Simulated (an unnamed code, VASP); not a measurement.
This is a calculation of I for the unnamed code.

Contents of input.yaml:

```yaml
crystal:
  lattice:
    - [0.0, 2.3656004428, 3.9098401324]
    - [2.1922454667, 0.0, 3.9098401324]
    - [2.1922454667, 2.3656004428, 0.0]
  atoms:
    - { symbol: I, position: [0.0, 0.0, 0.0] }
kpoints:
  mp_grid: { grid: [9, 9, 9] }
scf:
  occupations: { method: gaussian, width: 0.026 }
hamiltonian:
  xc: pbe
  pseudopotentials: { kind: all_electron, lapw: { basis_error: 0.001 } }
output:
  forces: true
  stress: true
  eigenvalues: true
```

Potentials or basis: all-electron LAPW, scalar-relativistic.

Launch:

```bash
$ dft run input.yaml --threads 1 --pin off --max-ram 3072MiB --backend cpu --events-out ev --progress --plain --runs-dir out
```

Question: Set up the same calculation for VASP 6.6.1. Potentials there: VASP PAW PBE potentials, release 64 (I).

Answer: As run (the cutoff follows the program's own potentials):

Contents of INCAR:

```
PREC = Accurate
ENCUT = 520
EDIFF = 1E-7
ISMEAR = 0
SIGMA = 0.026000000000000002
LREAL = F
LASPH = T
NELM = 80
ALGO = Normal
ISIF = 2
LWAVE = F
LCHARG = F
GGA = PE
NBANDS = 10
```

The input KPOINTS:

```
Automatic mesh
0
Gamma
  9 9 9
```

Contents of POSCAR:

```
I
1.0
    0.0000000000      2.3656004428      3.9098401324
    2.1922454667      0.0000000000      3.9098401324
    2.1922454667      2.3656004428      0.0000000000
I
1
Direct
    0.0000000000      0.0000000000      0.0000000000
```

Potentials or basis: VASP PAW PBE potentials, release 64 (I).

Command:

```bash
$ cat potpaw_PBE.64/I/POTCAR > POTCAR
$ mpirun -np 1 vasp_std > vasp.out
```

Both were run:

|  | VASP | unnamed code | unnamed code less VASP |
| --- | --- | --- | --- |
| gap on the k mesh at the Fermi level (eV) | none | none | - |
| pressure (GPa) | 0.4 | 0.5 | +0.04 |
| traceless stress, the component that is largest in VASP (GPa) | 0.36 | 0.31 | -0.044 |

A gap of «none» marks a metal or a gap that the smearing closes. The unnamed code ran all-electron here, and VASP with PAW potentials.

Spin-orbit coupling is off throughout.

Run times:

- unnamed code: 6.7 s of wall time on 1 thread of an Intel Xeon Platinum 8488C (Sapphire Rapids), started by `dft run input.yaml --threads 1 --pin off --max-ram 3072MiB --backend cpu --events-out ev --progress --plain --runs-dir out`.

Each time is that of a single run on a shared host, so it is rough. A time includes anything else that the run computed. The unnamed code was a development build. These times show the scale of the cost.
